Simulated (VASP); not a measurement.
# Mn (Im-3m) in VASP: relaxation of cell and atoms with PBEsol

Aim: the relaxation of cell and atoms of Mn with PBEsol.

All numbers are computed with VASP 6.6.1; they aren't measurements. Logs are shortened: lines on timing, memory, paths and dates and some standing lists are left out, and cuts for length are marked.

### 1 The cell of the first run

Symmetry: Im-3m, No. 229, cubic system. Conventional cell: a = 2.749 Å, b = 2.749 Å, c = 2.749 Å, α = 90.00°, β = 90.00°, γ = 90.00°. Within 3.1 Å of Mn (site symmetry m-3m) lie 14 Mn at 2.38 to 2.75 Å.

This isn't the form of Mn at room conditions, which is a 58-atom cubic cell.

### 2 Relaxation of cell and atoms, PBEsol

INCAR

```
  ALGO = Normal
  EDIFF = 1E-7
  EDIFFG = -0.01
  ENCUT = 600
  GGA = PS
  IBRION = 2
  ISIF = 3
  ISMEAR = 0
  LASPH = True
  LCHARG = False
  LREAL = False
  LWAVE = False
  NELM = 60
  NSW = 80
  PREC = Accurate
  SIGMA = 0.1
```

KPOINTS

```
k-points
0
Gamma
  22 22 22
```

POSCAR

```
Mn
1.0
   -1.3744709162      1.3744709162      1.3744709162
    1.3744709162     -1.3744709162      1.3744709162
    1.3744709162      1.3744709162     -1.3744709162
Mn
1
Direct
    0.0000000000      0.0000000000      0.0000000000
```

Potentials or basis: VASP PAW PBE potentials, release 64 (Mn_pv).

On the command line:

```sh
cat potpaw_PBE.64/Mn_pv/POTCAR > POTCAR
mpirun -np 1 vasp_std > vasp.out
```

OUTCAR:

```text
EDIFF = 1E-7
   EDIFFG = -0.01
   ENCUT = 600
   GGA = PS
   IBRION = 2
   ISIF = 3
   ISMEAR = 0
   LASPH = True
   LREAL = False
   NELM = 60
   NSW = 80
   PREC = Accurate

 ion  position               nearest neighbor table
   1  0.000  0.000  0.000-

  LATTYP: Found a body centered cubic cell.
 ALAT       =     2.7489418324

  Lattice vectors:

 A1 = (  -1.3744709162,   1.3744709162,   1.3744709162)
 A2 = (   1.3744709162,  -1.3744709162,   1.3744709162)
 A3 = (   1.3744709162,   1.3744709162,  -1.3744709162)

Analysis of symmetry for initial positions (statically):
=====================================================================
 Subroutine PRICEL returns:
 Original cell was already a primitive cell.

 Routine SETGRP: Setting up the symmetry group for a
 body centered cubic supercell.

 Subroutine GETGRP returns: Found 48 space group operations
 (whereof 48 operations were pure point group operations)
 out of a pool of 48 trial point group operations.

The static configuration has the point symmetry O_h .

Analysis of symmetry for dynamics (positions and initial velocities):
=====================================================================
 Subroutine PRICEL returns:
 Original cell was already a primitive cell.

 Routine SETGRP: Setting up the symmetry group for a
 body centered cubic supercell.

 Subroutine GETGRP returns: Found 48 space group operations
 (whereof 48 operations were pure point group operations)
 out of a pool of 48 trial point group operations.

The dynamic configuration has the point symmetry O_h .

 Subroutine INISYM returns: Found 48 space group operations
 (whereof 48 operations are pure point group operations),
 and found     1 'primitive' translations

----------------------------------------------------------------------------------------

                                     Primitive cell

  volume of cell :      10.3864

  direct lattice vectors                    reciprocal lattice vectors
    -1.374470916  1.374470916  1.374470916     0.000000000  0.363776340  0.363776340
     1.374470916 -1.374470916  1.374470916     0.363776340  0.000000000  0.363776340
     1.374470916  1.374470916 -1.374470916     0.363776340  0.363776340  0.000000000

  length of vectors
     2.380653460  2.380653460  2.380653460     0.514457434  0.514457434  0.514457434

  position of ions in fractional coordinates (direct lattice)
     0.000000000  0.000000000  0.000000000

  ion indices of the primitive-cell ions
   primitive index   ion index
                 1           1

----------------------------------------------------------------------------------------

 KPOINTS: k-points

Automatic generation of k-mesh.
 Grid dimensions read from file:
 generate k-points for:   22   22   22

 Generating k-lattice:

  Cartesian coordinates                     Fractional coordinates (reciprocal lattice)
     0.000000000  0.016535288  0.016535288     0.045454545  0.000000000  0.000000000
     0.016535288  0.000000000  0.016535288     0.000000000  0.045454545  0.000000000
     0.016535288  0.016535288  0.000000000     0.000000000  0.000000000  0.045454545

  Length of vectors
     0.023384429  0.023384429  0.023384429

  Shift w.r.t. Gamma in fractional coordinates (k-lattice)
     0.000000000  0.000000000  0.000000000

 Subroutine IBZKPT returns following result:
 ===========================================

 Found    328 irreducible k-points:

 Following reciprocal coordinates:
            Coordinates               Weight
  0.000000  0.000000  0.000000      1.000000
  0.045455  0.000000  0.000000     12.000000
  0.090909  0.000000  0.000000     12.000000
  0.136364  0.000000  0.000000     12.000000
  0.181818  0.000000  0.000000     12.000000
  0.227273  0.000000  0.000000     12.000000
[... 16 lines left out ...]
  0.090909  0.090909  0.000000     24.000000
  0.136364  0.090909  0.000000     48.000000
 [... further k-points ...]
   k-points           NKPTS =    328   k-points in BZ     NKDIM =    328   number of bands    NBANDS=     10
   number of dos      NEDOS =    301   number of ions     NIONS =      1
   total plane-waves  NPLWV =   8000
   dimension x,y,z NGX =    20 NGY =   20 NGZ =   20
   dimension x,y,z NGXF=    40 NGYF=   40 NGZF=   40
   ions per type =               1
   NGX,Y,Z   is equivalent  to a cutoff of  13.97, 13.97, 13.97 a.u.
   NGXF,Y,Z  is equivalent  to a cutoff of  27.93, 27.93, 27.93 a.u.
 SYSTEM =  unknown system
   PREC   = accura    normal or accurate (medium, high low for compatibility)
   ISTART =      0    job   : 0-new  1-cont  2-samecut
   ICHARG =      2    charge: 1-file 2-atom 10-const
   ISPIN  =      1    spin polarized calculation?
   LNONCOLLINEAR =      F non collinear calculations
   LSORBIT =      F    spin-orbit coupling
   LASPH  =      T    aspherical Exc in radial PAW
   ENCUT  =  600.0 eV  44.10 Ry    6.64 a.u.   4.75  4.75  4.75*2*pi/ulx,y,z
   NELM   =     60;   NELMIN=  2; NELMDL= -5     # of ELM steps
   EDIFF  = 0.1E-06   stopping-criterion for ELM
   LREAL  =      F    real-space projection
   EDIFFG = -.1E-01   stopping-criterion for IOM
   NSW    =     80    number of steps for IOM
   IBRION =      2    ionic relax: 0-MD 1-quasi-New 2-CG
   NFREE  =      1    steps in history (QN), initial steepest desc. (CG)
   ISIF   =      3    stress and relaxation
   ISYM   =      2    0-nonsym 1-usesym 2-fastsym
   POTIM  = 0.5000    time-step for ionic-motion
   TEBEG  =    0.0;   TEEND  =   0.0 temperature during run
   PSTRESS=    0.0 pullay stress
   NELECT =      13.0000    total number of electrons
   NUPDOWN=      -1.0000    fix difference up-down
   EMIN   =  10.00;   EMAX   =-10.00  energy-range for DOS
   EFERMI =   0.00;   METHOD = LEGACY
   ISMEAR =     0;   SIGMA  =   0.10  broadening in eV -4-tet -1-fermi 0-gaus
   EFERMI_NEDOS =   21; number of points for ismear=-14 and -15
   IALGO  =     38    algorithm
   IMIX   =      4    mixing-type and parameters
     AMIX     =   0.40;   BMIX     =  1.00
     AMIX_MAG =   1.60;   BMIX_MAG =  1.00
  volume/ion in A,a.u.               =      10.39        70.09
  Fermi-wavevector in a.u.,A,eV,Ry     =   1.764278  3.334002 42.350548  3.112678
  Thomas-Fermi vector in A             =   2.832288
   LORBIT       =      0    0 simple, 1 ext, 2 COOP (PROOUT), +10 PAW based schemes
   GGA     = PS    functional components
   LHFCALC =     F    Hartree Fock is set to
   AEXX    =    0.0000 exact exchange contribution
   IVDW    =     0    specifies the selected vdW correction
   LEPSILON=     F    determine dielectric tensor
   LRPA    =     F    only Hartree local field effects (RPA)
 conjugate gradient relaxation of ions
 non-spin polarized calculation
 Gauss-broadening in eV      SIGMA  =   0.10
  energy-cutoff  :      600.00
  volume of cell :       10.39
 maximum number of plane-waves:       370
   NGX =  9   NGY =  9   NGZ =  9

 number of electron      12.9999990 magnetization

 Free energy of the ion-electron system (eV)
  ---------------------------------------------------
  ext. energy  EPLUGINS =         0.00000000
  ---------------------------------------------------
  free energy    TOTEN  =        -9.59030682 eV

  energy without entropy =       -9.57838525  energy(sigma->0) =       -9.58434603

 E-fermi :  11.1866     XC(G=0): -14.4016

 val. band max:       11.1855671428   @ k =   0.1818   0.0000   0.0000
 cond. band min:      11.1884646656   @ k =  -0.3182   0.3636   0.0455
 fundamental gap:      0.0028975228
 Fermi energy:        11.1866233905

 k-point     1 :       0.0000    0.0000    0.0000
  band No.  band energies     occupation
      1     -36.6610      2.00000
      2     -36.6610      2.00000
      3     -36.6610      2.00000
      4       2.3409      2.00000
      5       9.5164      2.00000
      6       9.5164      2.00000
      7       9.5164      2.00000
      8      11.5131      0.00000
      9      11.5131      0.00000
     10      35.1847      0.00000

 k-point     2 :       0.0455    0.0000    0.0000
  band No.  band energies     occupation
      1     -36.6791      2.00000
      2     -36.6666      2.00000
      3     -36.6610      2.00000
      4       2.4368      2.00000
      5       9.4817      2.00000
      6       9.5118      2.00000
      7       9.5784      2.00000
      8      11.4743      0.00005
      9      11.5156      0.00000
     10      34.8970      0.00000

 k-point     3 :       0.0909    0.0000    0.0000
  band No.  band energies     occupation
      1     -36.7319      2.00000
      2     -36.6830      2.00000
      3     -36.6613      2.00000
      4       2.7193      2.00000
      5       9.3813      2.00000
      6       9.4914      2.00000
      7       9.7614      2.00000
      8      11.3750      0.00774
      9      11.5238      0.00000
     10      34.0872      0.00000

 k-point     4 :       0.1364    0.0000    0.0000
  band No.  band energies     occupation
      1     -36.8146      2.00000
      2     -36.7088      2.00000
      3     -36.6617      2.00000
      4       3.1724      2.00000
      5       9.2261      2.00000
      6       9.4389      2.00000
      7      10.0570      2.00000
      8      11.2607      0.29477
      9      11.5393      0.00000
     10      32.8549      0.00000
[... 222 lines left out ...]
 k-point    22 :       0.4545    0.0455    0.0000
  band No.  band energies     occupation
      1     -37.5120      2.00000
      2     -36.9383      2.00000
      3     -36.6728      2.00000
      4       6.0473      2.00000
      5       7.9999      2.00000
      6      11.2380      0.46791
      7      11.5213      0.00000
      8      12.1412      0.00000
      9      13.4959      0.00000
     10      20.9578      0.00000

 k-point    23 :       0.0909    0.0909    0.0000
  band No.  band energies     occupation
      1     -36.8611      2.00000
      2     -36.7074      2.00000
      3     -36.6783      2.00000
      4       3.4364      2.00000
      5       9.2081      2.00000
      6       9.2951      2.00000
      7      10.2738      2.00000
      8      11.1700      1.18603
      9      11.5860      0.00000
     10      32.5118      0.00000

 k-point    24 :       0.1364    0.0909    0.0000
  band No.  band energies     occupation
      1     -36.9578      2.00000
      2     -36.7382      2.00000
      3     -36.6836      2.00000
      4       4.0159      2.00000
      5       9.0334      2.00000
      6       9.1668      2.00000
      7      10.6907      2.00000
      8      11.0845      1.85132
      9      11.6405      0.00000
     10      31.2157      0.00000

 [... further k-points ...]

------------------------ aborting loop because EDIFF is reached ----------------------------------------

  FORCE on cell =-STRESS in cart. coord.  units (eV):
  Direction    XX          YY          ZZ          XY          YZ          ZX
  --------------------------------------------------------------------------------------
  -------------------------------------------------------------------------------------
  Total       -0.0053038     -0.0053038     -0.0053038     -0.0000000      0.0000000      0.0000000
  in kB       -0.8181505     -0.8181505     -0.8181505     -0.0000000      0.0000000      0.0000000
  external PRESSURE =      -0.8181505 kB  Pullay stress =       0.0000000 kB

 VOLUME and BASIS-vectors are now :
 -----------------------------------------------------------------------------
  energy-cutoff  :      600.00
  volume of cell :       10.39
      direct lattice vectors                 reciprocal lattice vectors
    -1.374470916  1.374470916  1.374470916     0.000000000  0.363776340  0.363776340
     1.374470916 -1.374470916  1.374470916     0.363776340  0.000000000  0.363776340
     1.374470916  1.374470916 -1.374470916     0.363776340  0.363776340  0.000000000

 POSITION                                       TOTAL-FORCE (eV/Angst)
 -----------------------------------------------------------------------------------
      0.00000      0.00000      0.00000         0.000000     -0.000000     -0.000000
 -----------------------------------------------------------------------------------
    total drift:                                0.000000      0.000000      0.000000

  FREE ENERGIE OF THE ION-ELECTRON SYSTEM (eV)
  ---------------------------------------------------
  free  energy   TOTEN  =        -9.5903068171 eV

  energy  without entropy=       -9.5783852477  energy(sigma->0) =       -9.58434603

 reached required accuracy - stopping structural energy minimisation
```

It took 34 s on 1 thread of Intel Xeon 8259CL, shared host; peak memory 0.16 GiB.

Results:

```yaml
Free_energy: -9.5903 eV
Pressure_after_relaxing: -0.1 GPa
Band_gap_on_the_k_mesh: zero (an odd number of electrons rules out a gap without spin polarisation)
```

Final structure:
```
Mn
1.0
    -1.37447    1.37447    1.37447
     1.37447   -1.37447    1.37447
     1.37447    1.37447   -1.37447
Mn
1
Cartesian
  0.0000 0.0000 0.0000
```

Caveat: the relaxation stopped at its first step, so nothing moved; the PAW data sets were made with another functional, which shifts forces and pressure a little; the run has no spin polarisation.
